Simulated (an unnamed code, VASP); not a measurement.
Se in VASP and in the unnamed code

```
Se
1.0
     4.31162    0.00000    0.00000
    -2.15581    3.73397    0.00000
     0.00000    0.00000    4.94945
Se
3
Direct
  0.21700 0.00000 0.16667
  0.00000 0.21700 0.83333
  0.78300 0.78300 0.50000
```

Change from the starting cell: equal xx and yy strain of -1 %, crystal datasets.

Alike in both runs: task electric field gradients; functional LDA; k mesh 8 × 8 × 6; occupations fermi-dirac, width 0.03 eV; no spin polarisation.

|  | VASP | unnamed code |
| --- | --- | --- |
| version | VASP 6.6.1 | unnamed code |
| potentials or method | VASP PAW LDA potentials, release 64 (Se), cutoff 400 eV | all-electron PAW with datasets made for the crystal, scalar-relativistic |

|  | VASP | unnamed code | unnamed code less VASP |
| --- | --- | --- | --- |
| pressure (GPa) | 2.7 | 2.4 | -0.25 |
| traceless stress, the component that is largest in VASP (GPa) | 1.86 | 1.73 | -0.134 |
| rms of the force components (eV/Å) | 0.693 | 0.653 | -0.0398 |
| size of Vzz on the site where it differs most (V/Å²) | 477.9 | 499.4 | +21.54 |

LDA's correlation is that of Perdew and Zunger in VASP and of Perdew and Wang (1992) in the unnamed code. Atom by atom the forces differ by 0.040 eV/Å (rms over components). The unnamed code ran all-electron here, and VASP with PAW potentials.

Cost of the runs:

- unnamed code: 7.4 s of wall time on 1 thread of an Intel Xeon Platinum 8488C (Sapphire Rapids), started by `dft run input.yaml --threads 1 --pin off --max-ram 6144MiB --backend cpu --events-out ev --progress --plain --runs-dir out`.

Each run was timed once on a host shared with other jobs, which can slow it. A time includes anything else that the run computed. The unnamed code was a development build. These times show the scale of the cost.
